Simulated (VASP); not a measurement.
Write the native input for VASP 6.6.1 that does the following.

- Task: single point
- Functional: PBE
- Potentials or basis: VASP PAW PBE potentials, release 64 (Er, C)
- Cutoff: 600 eV
- k mesh: 3 × 3 × 3
- Occupations: gaussian, width 0.2 eV
- Spin: no spin polarisation
- Dipole correction: no
- Further INCAR settings: ALGO = Normal; EDIFF = 1e-06; NBANDS = 44

The structure of ErC3 lies in POSCAR:

```
ErC3
1.0
    4.4792858004      0.0000000000      0.0000000000
    0.0000000000      4.4792858004      0.0000000000
    0.0000000000      0.0000000000      4.4792858004
Er C
2 6
Direct
    0.0000000000      0.0000000000      0.0000000000
    0.5000000000      0.5000000000      0.5000000000
    0.2500000000      0.0000000000      0.5000000000
    0.5000000000      0.7500000000      0.0000000000
    0.7500000000      0.0000000000      0.5000000000
    0.5000000000      0.2500000000      0.0000000000
    0.0000000000      0.5000000000      0.7500000000
    0.0000000000      0.5000000000      0.2500000000
```

The cell was generated, and may not be a known phase.

These files were run (other wordings do the same):

INCAR

```
SYSTEM = ErC3
  PREC = Accurate
  ENCUT = 600
  EDIFF = 1E-6
  ISMEAR = 0
  SIGMA = 0.2
  LREAL = .False.
  LASPH = .True.
  NELM = 200
  ALGO = Normal
  ISIF = 2
  LWAVE = .False.
  LCHARG = .False.
  GGA = PE
  NBANDS = 44
  GGA_COMPAT = .False.
  LMAXMIX = 6
```

KPOINTS

```
Automatic mesh
0
Gamma
  3 3 3
  0 0 0
```

Potentials or basis: VASP PAW PBE potentials, release 64 (Er, C).

The run is started by

```sh
$ cat potpaw_PBE.64/Er/POTCAR potpaw_PBE.64/C/POTCAR > POTCAR
$ mpirun -np 1 vasp_std > vasp.out
```

It gave:

```
Pressure               : -12.2 GPa
Band gap on the k mesh : 0.05 eV
```

Caveat: the k points lie up to 0.47 Å⁻¹ apart; the smearing spreads over this small gap; spin-orbit coupling is left out, which moves the levels of the heavy elements; an odd mesh through Γ misses points on the zone boundary, where band edges can lie; semilocal functionals describe open f shells poorly, which spoils levels, moments and volumes.

Wall time 2.3 min on 1 thread of Intel Xeon 8481C, on a shared host, peak memory 0.22 GiB.
